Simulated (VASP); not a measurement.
# W in VASP: notebook, part 2 of 2

VASP 6.6.1.

**3. Single point, PBEsol (strain -0.025 along x and y, -0.050 along z)**

Input file INCAR:

```
SYSTEM = W
PREC = Accurate ; ENCUT = 500
EDIFF = 1E-6 ; ISMEAR = 0
SIGMA = 0.15 ; LREAL = .FALSE.
LASPH = .TRUE. ; NELM = 120
ALGO = Normal ; ISIF = 2
LWAVE = .FALSE. ; LCHARG = .FALSE.
GGA = PS ; NBANDS = 13
GGA_COMPAT = .FALSE.
```

Input file KPOINTS:

```
regular mesh
0
G
  20 20 20
  0 0 0
```

Input file POSCAR:

```
W
1.0
   -1.5573675000      1.5573675000      1.5174350000
    1.5573675000     -1.5573675000      1.5174350000
    1.5573675000      1.5573675000     -1.5174350000
W
1
Direct
    0.0000000000      0.0000000000      0.0000000000
```

Potentials or basis: VASP PAW PBE potentials, release 64 (W_sv).

Command:

```bash
> cat potpaw_PBE.64/W_sv/POTCAR > POTCAR
> mpirun -np 1 vasp_std > vasp.out
```

Wall time 64 s (1 thread of Intel Xeon 8481C, shared host); peak memory 0.22 GiB.

The run converged. Its results:

```yaml
Free_energy: -13.7290 eV
Pressure: 24.7 GPa
Band_gap_on_the_k_mesh: zero (bands 7 and 8 overlap by 6.98 eV)
```

Stress tensor (GPa, compression positive):
```
21.02  0.00  0.00
 0.00 21.02  0.00
 0.00  0.00 31.95
```

Levels at points of the mesh, in eV from the Fermi level:
| k point | band 5 | band 6 | band 7 | band 8 | band 9 | band 10 |
| --- | --- | --- | --- | --- | --- | --- |
| (0.00, 0.00, 0.00) | -10.11 | -1.68 | -1.29 | -1.29 | 2.08 | 2.61 |
| (0.50, 0.00, 0.00) | -6.85 | -4.14 | 1.02 | 2.41 | 3.54 | 6.82 |
| (0.50, 0.50, 0.00) | -6.84 | -3.74 | 0.79 | 1.96 | 3.20 | 6.74 |
| (0.50, 0.50, 0.50) | -6.57 | -6.49 | 5.64 | 5.64 | 5.77 | 8.59 |

Caveat: the cell differs from its parent crystal (strain -0.025 along x and y, -0.050 along z); the stress differs along the axes, from 21 to 32 GPa; the PAW data sets were made with another functional, which shifts forces and pressure a little; spin-orbit coupling is left out, which moves the levels of the heavy elements.

**4. Single point, PBEsol**

This run uses another cell than the first one, of 18.42 Å³/atom.

Input file INCAR:

```
ALGO = Normal
EDIFF = 1E-6
ENCUT = 500
GGA = PS
GGA_COMPAT = F
ISIF = 2
ISMEAR = -1
LASPH = T
LCHARG = T
LELF = T
LREAL = F
LVHAR = T
LWAVE = F
NBANDS = 13
NELM = 120
PREC = Accurate
SIGMA = 0.15
```

Input file KPOINTS:

```
k-points
0
Gamma
  20 20 20
```

Input file POSCAR:

```
W
1.0
   -1.6771650000      1.6771650000      1.6372325000
    1.6771650000     -1.6771650000      1.6372325000
    1.6771650000      1.6771650000     -1.6372325000
W
1
Direct
    0.0000000000      0.0000000000      0.0000000000
```

Potentials or basis: VASP PAW PBE potentials, release 64 (W_sv).

Command:

```bash
> cat potpaw_PBE.64/W_sv/POTCAR > POTCAR
> mpirun -np 1 vasp_std > vasp.out
```

OUTCAR:

```text
EDIFF = 1E-6
   ENCUT = 500
   GGA = PS
   ISIF = 2
   ISMEAR = -1
   LASPH = T
   LREAL = F
   NELM = 120
   PREC = Accurate

 ion  position               nearest neighbor table
   1  0.000  0.000  0.000-

  LATTYP: Found a body centered tetragonal cell.
 ALAT       =     3.3543300000
 C/A-ratio  =     0.9761904762

  Lattice vectors:

 A1 = (  -1.6771650000,   1.6771650000,   1.6372325000)
 A2 = (   1.6771650000,  -1.6771650000,   1.6372325000)
 A3 = (   1.6771650000,   1.6771650000,  -1.6372325000)

Analysis of symmetry for initial positions (statically):
=====================================================================
 Subroutine PRICEL returns:
 Original cell was already a primitive cell.

 Routine SETGRP: Setting up the symmetry group for a
 body centered tetragonal supercell.

 Subroutine GETGRP returns: Found 16 space group operations
 (whereof 16 operations were pure point group operations)
 out of a pool of 16 trial point group operations.

The static configuration has the point symmetry D_4h.

Analysis of symmetry for dynamics (positions and initial velocities):
=====================================================================
[... 169 lines left out ...]
      5       0.4258      2.00000
      6       8.0437      1.99905
      7       8.3106      1.99436
      8       8.3106      1.99436
      9      10.9284      0.00002
     10      11.2732      0.00000
     11      23.2670      0.00000
     12      23.2670      0.00000
     13      23.6910      0.00000
[... 354 lines left out ...]
  band No.  band energies     occupation
      1     -65.0899      2.00000
      2     -29.4367      2.00000
      3     -29.0669      2.00000
      4     -28.8769      2.00000
      5       3.4920      2.00000
      6       6.6919      2.00000
      7       7.7158      1.99989
      8      10.8628      0.00003
      9      11.4533      0.00000
     10      11.9532      0.00000
     11      21.3837      0.00000
     12      22.3614      0.00000
     13      27.1648      0.00000

 [... further k-points ...]

------------------------ aborting loop because EDIFF is reached ----------------------------------------

  FORCE on cell =-STRESS in cart. coord.  units (eV):
  Direction    XX          YY          ZZ          XY          YZ          ZX
  --------------------------------------------------------------------------------------
  -------------------------------------------------------------------------------------
  Total       -4.4186318     -4.4186318     -3.7980976      0.0000000     -0.0000000      0.0000000
  in kB     -384.3053825   -384.3053825   -330.3351357      0.0000000     -0.0000000      0.0000000
  external PRESSURE =    -366.3153002 kB  Pullay stress =       0.0000000 kB

 VOLUME and BASIS-vectors are now :
 -----------------------------------------------------------------------------
  energy-cutoff  :      500.00
  volume of cell :       18.42
      direct lattice vectors                 reciprocal lattice vectors
    -1.677165000  1.677165000  1.637232500     0.000000000  0.298122129  0.305393400
     1.677165000 -1.677165000  1.637232500     0.298122129  0.000000000  0.305393400
     1.677165000  1.677165000 -1.637232500     0.298122129  0.298122129  0.000000000

 POSITION                                       TOTAL-FORCE (eV/Angst)
 -----------------------------------------------------------------------------------
      0.00000      0.00000      0.00000         0.000000      0.000000     -0.000000
 -----------------------------------------------------------------------------------
    total drift:                                0.000000      0.000000      0.000000

  FREE ENERGIE OF THE ION-ELECTRON SYSTEM (eV)
  ---------------------------------------------------
  free  energy   TOTEN  =       -13.4646264078 eV

  energy  without entropy=      -13.4266936524  energy(sigma->0) =      -13.44566003
```

Run time: 50 s. Hardware: 1 thread of Intel Xeon 8481C, shared host; peak memory 0.25 GiB.

Results:

* Free energy: -13.4646 eV
* Pressure: -36.6 GPa
* Band gap on the k mesh: zero (bands 7 and 8 overlap by 5.09 eV)

Stress tensor (GPa, compression positive):
```
-38.43   0.00   0.00
  0.00 -38.43   0.00
  0.00   0.00 -33.03
```

Caveat: the stress differs along the axes, from -38 to -33 GPa; the PAW data sets were made with another functional, which shifts forces and pressure a little; spin-orbit coupling is left out, which moves the levels of the heavy elements.

**5. The runs side by side**

```tsv
cell	smearing	gap on the mesh (eV)	pressure (GPa)
a = 2.628 Å, angles 109.5°, 1 atom	gaussian 0.15 eV	none	48.9
a = 2.675 Å, angles 108.8, 108.8, 110.9°, 1 atom	gaussian 0.15 eV	none	24.7
a = 2.882 Å, angles 108.8, 108.8, 110.8°, 1 atom	fermi-dirac 0.15 eV	none	-36.6
```

Alike in all rows: task single point; level PBEsol; potentials or basis VASP PAW PBE potentials, release 64 (W_sv); no spin polarisation; k mesh 20 × 20 × 20; cutoff (eV) 500.

Caveats: the PAW data sets were made with another functional, which shifts forces and pressure a little; spin-orbit coupling is left out, which moves the levels of the heavy elements; the cell stands under pressure (at least some runs); the stress differs along the axes, from 21 to 32 GPa (at least some runs); the stress differs along the axes, from -38 to -33 GPa (at least some runs).

Total energies depend on the potentials used, so only differences within one code and one set of settings carry meaning.
